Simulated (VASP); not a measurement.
# BaZrO3 (Pm-3m) in VASP: notebook, part 2 of 2

VASP 6.6.1. The steps go on from the part before.

**6. Single point, PBEsol+U**

This run uses another cell than the first one, of 14.70 Å³/atom.

INCAR

```
PREC = Accurate ; ENCUT = 1340
EDIFF = 1E-6 ; ISMEAR = -1
SIGMA = 0.05 ; LREAL = False
LASPH = True ; NELM = 200
ALGO = Normal ; ISIF = 2
LWAVE = False ; LCHARG = False
LMAXMIX = 4 ; LDAU = True
LDAUTYPE = 2 ; LDAUL = -1 2 -1
LDAUU = 0 2 0 ; LDAUJ = 0 0 0
LDAUPRINT = 1 ; GGA = PS
NBANDS = 28 ; GGA_COMPAT = False
```

KPOINTS

```
Automatic mesh
0
Gamma
  6 6 6
```

POSCAR

```
BaZrO3
1.0
    4.1885448200      0.0000000000      0.0000000000
    0.0000000000      4.1885448200      0.0000000000
    0.0000000000      0.0000000000      4.1885448200
Ba Zr O
1 1 3
Direct
    0.0000000000      0.0000000000      0.0000000000
    0.5000000000      0.5000000000      0.5000000000
    0.5000000000      0.5000000000      0.0000000000
    0.5000000000      0.0000000000      0.5000000000
    0.0000000000      0.5000000000      0.5000000000
```

Potentials or basis: VASP PAW PBE potentials, release 64 (Ba_sv, Zr_sv, O_h).

Launch:

```console
> cat potpaw_PBE.64/Ba_sv/POTCAR potpaw_PBE.64/Zr_sv/POTCAR potpaw_PBE.64/O_h/POTCAR > POTCAR
> mpirun -np 1 vasp_std > vasp.out
```

OUTCAR:

```text
PREC = Accurate
   ENCUT = 1340
   EDIFF = 1E-6
   ISMEAR = -1
   LREAL = False
   LASPH = True
   NELM = 200
   ISIF = 2
   GGA = PS

 ion  position               nearest neighbor table
   1  0.000  0.000  0.000-   3 2.96   4 2.96   5 2.96   4 2.96   5 2.96   3 2.96   5 2.96   5 2.96
                             3 2.96   4 2.96   4 2.96   3 2.96   2 3.63   2 3.63   2 3.63   2 3.63
   2  0.500  0.500  0.500-   3 2.09   4 2.09   5 2.09   3 2.09   4 2.09   5 2.09   1 3.63   1 3.63
                             1 3.63   1 3.63   1 3.63   1 3.63   1 3.63   1 3.63
   3  0.500  0.500  0.000-   2 2.09   2 2.09   1 2.96   1 2.96   1 2.96   1 2.96
   4  0.500  0.000  0.500-   2 2.09   2 2.09   1 2.96   1 2.96   1 2.96   1 2.96
   5  0.000  0.500  0.500-   2 2.09   2 2.09   1 2.96   1 2.96   1 2.96   1 2.96

  LATTYP: Found a simple cubic cell.
 ALAT       =     4.1885448200

  Lattice vectors:

 A1 = (   4.1885448200,   0.0000000000,   0.0000000000)
 A2 = (   0.0000000000,   4.1885448200,   0.0000000000)
 A3 = (   0.0000000000,   0.0000000000,   4.1885448200)

Analysis of symmetry for initial positions (statically):
=====================================================================
 Subroutine PRICEL returns:
 Original cell was already a primitive cell.

 Routine SETGRP: Setting up the symmetry group for a
 simple cubic supercell.

 Subroutine GETGRP returns: Found 48 space group operations
 (whereof 48 operations were pure point group operations)
 out of a pool of 48 trial point group operations.

The static configuration has the point symmetry O_h .

Analysis of symmetry for dynamics (positions and initial velocities):
=====================================================================
 Subroutine PRICEL returns:
 Original cell was already a primitive cell.

 Routine SETGRP: Setting up the symmetry group for a
 simple cubic supercell.

 Subroutine GETGRP returns: Found 48 space group operations
 (whereof 48 operations were pure point group operations)
 out of a pool of 48 trial point group operations.

The dynamic configuration has the point symmetry O_h .

 Subroutine INISYM returns: Found 48 space group operations
 (whereof 48 operations are pure point group operations),
 and found     1 'primitive' translations

----------------------------------------------------------------------------------------

                                     Primitive cell

  volume of cell :      73.4834

  direct lattice vectors                    reciprocal lattice vectors
     4.188544820  0.000000000  0.000000000     0.238746401  0.000000000  0.000000000
     0.000000000  4.188544820  0.000000000     0.000000000  0.238746401  0.000000000
     0.000000000  0.000000000  4.188544820     0.000000000  0.000000000  0.238746401

  length of vectors
     4.188544820  4.188544820  4.188544820     0.238746401  0.238746401  0.238746401

  position of ions in fractional coordinates (direct lattice)
     0.000000000  0.000000000  0.000000000
[... 99 lines left out ...]
     AMIX_MAG =   1.60;   BMIX_MAG =  1.00
  volume/ion in A,a.u.               =      14.70        99.18
  Fermi-wavevector in a.u.,A,eV,Ry     =   1.336693  2.525983 24.310183  1.786748
  Thomas-Fermi vector in A             =   2.465300
   LORBIT       =      0    0 simple, 1 ext, 2 COOP (PROOUT), +10 PAW based schemes
 LDA+U is selected, type is set to LDAUTYPE =  2
   angular momentum for each species LDAUL =    -1    2   -1
   U (eV)           for each species LDAUU =   0.0  2.0  0.0
   J (eV)           for each species LDAUJ =   0.0  0.0  0.0
   GGA     = PS    functional components
   LHFCALC =     F    Hartree Fock is set to
   AEXX    =    0.0000 exact exchange contribution
   IVDW    =     0    specifies the selected vdW correction
   LEPSILON=     F    determine dielectric tensor
   LRPA    =     F    only Hartree local field effects (RPA)
 non-spin polarized calculation
  energy-cutoff  :     1340.00
  volume of cell :       73.48
 maximum number of plane-waves:      8226
   NGX = 25   NGY = 25   NGZ = 25

atom =   2  type =  2  l = 2

 onsite density matrix

spin component  1

  0.0889 -0.0000 -0.0000 -0.0000 -0.0000
 -0.0000  0.0889  0.0000 -0.0000  0.0000
 -0.0000  0.0000  0.2150  0.0000  0.0000
 -0.0000 -0.0000  0.0000  0.0889 -0.0000
 -0.0000  0.0000  0.0000 -0.0000  0.2150

spin component  2

  0.0889 -0.0000 -0.0000 -0.0000 -0.0000
 -0.0000  0.0889  0.0000 -0.0000  0.0000
 -0.0000  0.0000  0.2150  0.0000  0.0000
 -0.0000 -0.0000  0.0000  0.0889 -0.0000
 -0.0000  0.0000  0.0000 -0.0000  0.2150

 occupancies and eigenvectors

  o =  0.0889  v =  0.0000  0.5894  0.0000  0.8079 -0.0000  0.0000  0.0000  0.0000  0.0000  0.0000      0.0000  0.0000  0.0000  0.0000  0.0000  0.0000  0.0000  0.0000  0.0000  0.0000
  o =  0.0889  v =  0.0000  0.0000  0.0000  0.0000  0.0000  0.0000  0.5894  0.0000  0.8079 -0.0000      0.0000  0.0000  0.0000  0.0000  0.0000  0.0000  0.0000  0.0000  0.0000  0.0000
  o =  0.0889  v =  0.0000  0.8079  0.0000 -0.5894 -0.0000  0.0000  0.0000  0.0000  0.0000  0.0000      0.0000  0.0000  0.0000  0.0000  0.0000  0.0000  0.0000  0.0000  0.0000  0.0000
  o =  0.0889  v =  0.0000  0.0000  0.0000  0.0000  0.0000  0.0000  0.8079  0.0000 -0.5894 -0.0000      0.0000  0.0000  0.0000  0.0000  0.0000  0.0000  0.0000  0.0000  0.0000  0.0000
  o =  0.0889  v =  1.0000  0.0000  0.0000  0.0000  0.0000  0.0000  0.0000  0.0000  0.0000  0.0000      0.0000  0.0000  0.0000  0.0000  0.0000  0.0000  0.0000  0.0000  0.0000  0.0000
  o =  0.0889  v =  0.0000  0.0000  0.0000  0.0000  0.0000  1.0000  0.0000  0.0000  0.0000  0.0000      0.0000  0.0000  0.0000  0.0000  0.0000  0.0000  0.0000  0.0000  0.0000  0.0000
  o =  0.2150  v =  0.0000  0.0000  0.0000  0.0000  0.0000  0.0000 -0.0000  0.9999  0.0000 -0.0122      0.0000  0.0000  0.0000  0.0000  0.0000  0.0000  0.0000  0.0000  0.0000  0.0000
  o =  0.2150  v =  0.0000 -0.0000  0.9999  0.0000 -0.0122  0.0000  0.0000  0.0000  0.0000  0.0000      0.0000  0.0000  0.0000  0.0000  0.0000  0.0000  0.0000  0.0000  0.0000  0.0000
  o =  0.2150  v =  0.0000  0.0000  0.0000  0.0000  0.0000  0.0000 -0.0000 -0.0122  0.0000 -0.9999      0.0000  0.0000  0.0000  0.0000  0.0000  0.0000  0.0000  0.0000  0.0000  0.0000
  o =  0.2150  v =  0.0000 -0.0000 -0.0122  0.0000 -0.9999  0.0000  0.0000  0.0000  0.0000  0.0000      0.0000  0.0000  0.0000  0.0000  0.0000  0.0000  0.0000  0.0000  0.0000  0.0000

 number of electron      39.9999999 magnetization

 Free energy of the ion-electron system (eV)
  ---------------------------------------------------
  ext. energy  EPLUGINS =         0.00000000
  ---------------------------------------------------
  free energy    TOTEN  =       -42.44981305 eV

  energy without entropy =      -42.44981305  energy(sigma->0) =      -42.44981305

 E-fermi :   5.1827     XC(G=0): -11.0378

 val. band max:        4.0297684080   @ k =   0.5000   0.5000   0.5000
 cond. band min:       7.4274488298   @ k =   0.0000   0.0000   0.0000
 fundamental gap:      3.3976804218
 Fermi energy:         5.1826553690

 k-point     1 :       0.0000    0.0000    0.0000
  band No.  band energies     occupation
      1     -43.2116      2.00000
      2     -21.3974      2.00000
      3     -21.3974      2.00000
      4     -21.3974      2.00000
      5     -21.2110      2.00000
      6     -12.2832      2.00000
[... 609 lines left out ...]
     27      13.1968      0.00000
     28      13.1968      0.00000

------------------------ aborting loop because EDIFF is reached ----------------------------------------

  FORCE on cell =-STRESS in cart. coord.  units (eV):
  Direction    XX          YY          ZZ          XY          YZ          ZX
  --------------------------------------------------------------------------------------
  -------------------------------------------------------------------------------------
  Total        0.9872668      0.9872668      0.9872668     -0.0000000      0.0000000     -0.0000000
  in kB       21.5256177     21.5256177     21.5256177     -0.0000000      0.0000000     -0.0000000
  external PRESSURE =      21.5256177 kB  Pullay stress =       0.0000000 kB

 VOLUME and BASIS-vectors are now :
 -----------------------------------------------------------------------------
  energy-cutoff  :     1340.00
  volume of cell :       73.48
      direct lattice vectors                 reciprocal lattice vectors
     4.188544820  0.000000000  0.000000000     0.238746401  0.000000000  0.000000000
     0.000000000  4.188544820  0.000000000     0.000000000  0.238746401  0.000000000
     0.000000000  0.000000000  4.188544820     0.000000000  0.000000000  0.238746401

 POSITION                                       TOTAL-FORCE (eV/Angst)
 -----------------------------------------------------------------------------------
      0.00000      0.00000      0.00000         0.000000      0.000000      0.000000
      2.09427      2.09427      2.09427         0.000000      0.000000      0.000000
      2.09427      2.09427      0.00000         0.000000      0.000000      0.000000
      2.09427      0.00000      2.09427         0.000000      0.000000      0.000000
      0.00000      2.09427      2.09427         0.000000      0.000000      0.000000
 -----------------------------------------------------------------------------------
    total drift:                                0.000000     -0.000000      0.000000

  FREE ENERGIE OF THE ION-ELECTRON SYSTEM (eV)
  ---------------------------------------------------
  free  energy   TOTEN  =       -42.4498130523 eV

  energy  without entropy=      -42.4498130523  energy(sigma->0) =      -42.44981305
```

It took 2.1 min on 1 thread of AMD EPYC 7R13 (Zen 3), shared host; peak memory 0.43 GiB.

Results:

```
Free energy            : -42.4498 eV
Pressure               : 2.2 GPa
Band gap on the k mesh : 3.40 eV (least direct gap 3.65 eV)
```

Eigenvalues of the final occupation matrices:
| site | spin | trace | eigenvalues |
| --- | --- | --- | --- |
| site 2 d | 1 | 0.70 | 0.09 0.09 0.09 0.21 0.21 |
| site 2 d | 2 | 0.70 | 0.09 0.09 0.09 0.21 0.21 |

Caveat: the PAW data sets were made with another functional, which shifts forces and pressure a little; spin-orbit coupling is left out, which moves the levels of the heavy elements.

**7. The runs side by side**

| level | potentials or basis | U | cell | smearing | gap on the mesh (eV) | pressure (GPa) |
| --- | --- | --- | --- | --- | --- | --- |
| LDA | VASP PAW LDA potentials, release 64 (Ba_sv, Zr_sv, O_h) | - | a = 4.135 Å, 5 atoms | fermi-dirac 0.05 eV | 3.16 | 3.0 |
| revPBE+D4 | VASP PAW PBE potentials, release 64 (Ba_sv, Zr_sv, O_h) | - | a = 4.214 Å, 5 atoms | fermi-dirac 0.05 eV | 3.19 | 0.8 |
| RPBE+D3(BJ) | VASP PAW PBE potentials, release 64 (Ba_sv, Zr_sv, O_h) | - | a = 4.067 Å, 5 atoms | fermi-dirac 0.05 eV | 3.43 | 1.3 |
| PBE | VASP PAW PBE potentials, release 64 (Ba_sv, Zr_sv, O_h) | - | a = 4.191 Å, 5 atoms | gaussian 0.015 eV | 3.19 | 5.0 |
| PBEsol+U | VASP PAW PBE potentials, release 64 (Ba_sv, Zr_sv, O_h) | Zr d U = 2.0 eV | a = 4.189 Å, 5 atoms | fermi-dirac 0.05 eV | 3.40 | 2.2 |

Alike in all rows: task single point; no spin polarisation; k mesh 6 × 6 × 6; cutoff (eV) 1340.

Caveats: spin-orbit coupling is left out, which moves the levels of the heavy elements; the PAW data sets were made with another functional, which shifts forces and pressure a little (at least some runs); the cell stands under pressure (at least some runs); the dispersion term is far too large for a dense solid, which distorts pressure and volume (at least some runs).

Total energies depend on the potentials used, so only differences within one code and one set of settings carry meaning.
